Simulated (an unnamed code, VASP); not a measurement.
**GeSb3O2: VASP beside the unnamed code**

INCAR

```
SYSTEM = GeSb3O2
PREC = Accurate
ENCUT = 600
EDIFF = 1E-6
ISMEAR = 0
SIGMA = 0.1
LREAL = .False.
LASPH = .True.
NELM = 100
ALGO = Normal
ISIF = 3
LWAVE = .False.
LCHARG = .False.
GGA = PE
IBRION = 2
NSW = 100
EDIFFG = -0.01
```

The input KPOINTS:

```
regular mesh
0
Gamma
  12 12 6
  0 0 0
```

POSCAR

```
GeSb3O2
1.0
    4.7253327701      0.0000000000      0.0000000000
   -2.3626663850      4.0922582202      0.0000000000
    0.0000000000      0.0000000000      5.9717837514
Ge Sb O
1 3 2
Direct
    0.6666666667      0.3333333333      0.0000000000
    0.6666666667      0.3333333333      0.5000000000
    0.0000000000      0.0000000000      0.0000000000
    0.0000000000      0.0000000000      0.5000000000
    0.3333333333      0.6666666667      0.2614624251
    0.3333333333      0.6666666667      0.7385375749
```

Input for the unnamed code:

```yaml
crystal:
  lattice:
    - [4.7253327701, 0.0, 0.0]
    - [-2.362666385, 4.0922582202, 0.0]
    - [0.0, 0.0, 5.9717837514]
  atoms:
    - { symbol: Ge, position: [0.6666666667, 0.3333333333, 0.0] }
    - { symbol: Sb, position: [0.6666666667, 0.3333333333, 0.5] }
    - { symbol: Sb, position: [0.0, 0.0, 0.0] }
    - { symbol: Sb, position: [0.0, 0.0, 0.5] }
    - { symbol: O, position: [0.3333333333, 0.6666666667, 0.2614624251] }
    - { symbol: O, position: [0.3333333333, 0.6666666667, 0.7385375749] }
basis:
  ecutwfc: 420
kpoints:
  mp_grid: { grid: [12, 12, 6] }
hamiltonian:
  xc: pbe
scf:
  occupations: { method: gaussian, width: 0.1 }
output:
  forces: true
  stress: true
  eigenvalues: true
  write_density: true
  write_potential: true
  elf: true
  volumetric_format: npy
relax:
  adjacent_minimum: "off"
  f_tol: 0.01
  max_steps: 80
  cell: { stress_tol: 0.05 }
```

Change from the starting cell: species swapped into the La2CuSi3 type (P-6m2, No. 187).

Alike in both runs: task relaxation of cell and atoms; functional PBE; k mesh 12 × 12 × 6; occupations gaussian, width 0.1 eV; no spin polarisation.

|  | VASP | unnamed code |
| --- | --- | --- |
| version | VASP 6.6.1 | unnamed code |
| potentials or method | VASP PAW PBE potentials, release 64 (Ge_d, Sb, O) | scalar-relativistic, plane waves, PAW |
| plane-wave cutoff (eV) | 600 | 420 |
| valence electrons in the cell | 41 | 71 |

```tsv
	VASP	unnamed code	unnamed code less VASP
gap on the k mesh at the Fermi level, each at its own relaxed structure (eV)	none	none	-
relaxed volume (Å³/atom)	19.27	19.29	+0.024
relaxed length of the cell vector where the two differ most in proportion (Å)	5.971	5.975	+0.0048
```

A gap of «none» marks a metal or a gap that the smearing closes. VASP's potentials hold 41 valence electrons a cell and the unnamed code's 71, so a difference there can come from the potentials and not from the codes.

Spin-orbit coupling is off throughout.

Run times:

|  | VASP | unnamed code |
| --- | --- | --- |
| wall time | not given | 188 s |
| run on | 1 core | 1 thread |
| processor | AMD EPYC 7R13 (Zen 3) | Intel Xeon at 2.7 GHz |
| launch command | `mpirun -np 1 vasp_std > vasp.out` | `dft run input.yaml --threads 1 --pin off --max-ram 2560MiB --backend cpu --events-out ev --progress --plain --runs-dir out` |

Each run was timed once on a shared host, so it is rough. The unnamed code's time covers its whole relaxation, of 4 steps. The unnamed code was a development build. These times show the scale of the cost.
